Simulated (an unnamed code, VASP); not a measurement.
Two plane-wave programs on ZnCdSe4S2

```
Zn Cd Se S
1.0
     4.48050    0.00000    0.00000
     0.00000    4.48050    0.00000
     0.00000    0.00000   12.11562
Zn Cd Se S
1 1 4 2
Cartesian
  0.0000 0.0000 0.0000
  2.2402 2.2402 0.0000
  0.0000 0.0000 7.1564
  0.0000 0.0000 4.9593
  2.2402 2.2402 7.1565
  2.2402 2.2402 4.9592
  0.0000 2.2402 1.2242
  2.2402 0.0000 10.8915
```

Alike in both runs: functional PBE; k mesh 8 × 8 × 4; occupations gaussian, width 0.1 eV; no spin polarisation.

The unnamed code relaxed the structure, and its values are those at the end. VASP's run is a single point on that final structure, the one shown.

|  | VASP | unnamed code |
| --- | --- | --- |
| version | VASP 6.6.1 | unnamed code |
| potentials or method | VASP PAW PBE potentials, release 64 (Zn, Cd, Se, S) | scalar-relativistic, plane waves, PAW |
| plane-wave cutoff (eV) | 500 | 420 |
| valence electrons in the cell | 60 | 108 |

```csv
,VASP,unnamed code,unnamed code less VASP
gap on the k mesh at the Fermi level (eV),none,none,-
pressure (GPa),0.1,0.0,-0.13
rms of the force components (eV/Å),0.023,0.001,-0.0220
```

A gap of «none» marks a metal or a gap that the smearing closes. With one functional, cell and mesh, what is left measures potentials, basis and numerics. VASP's potentials hold 60 valence electrons a cell and the unnamed code's 108, so a difference there can come from the potentials and not from the codes.

Run times:

- unnamed code: 23 min of wall time on 1 thread of an Arm Neoverse N1, started by `dft run input.yaml --threads 1 --pin off --max-ram 2560MiB --backend cpu --events-out ev --progress --plain --runs-dir out`.

Each time is that of a single run on a host shared with other jobs, which can slow it. The unnamed code's time covers its whole relaxation, of 10 steps. The unnamed code was a development build.
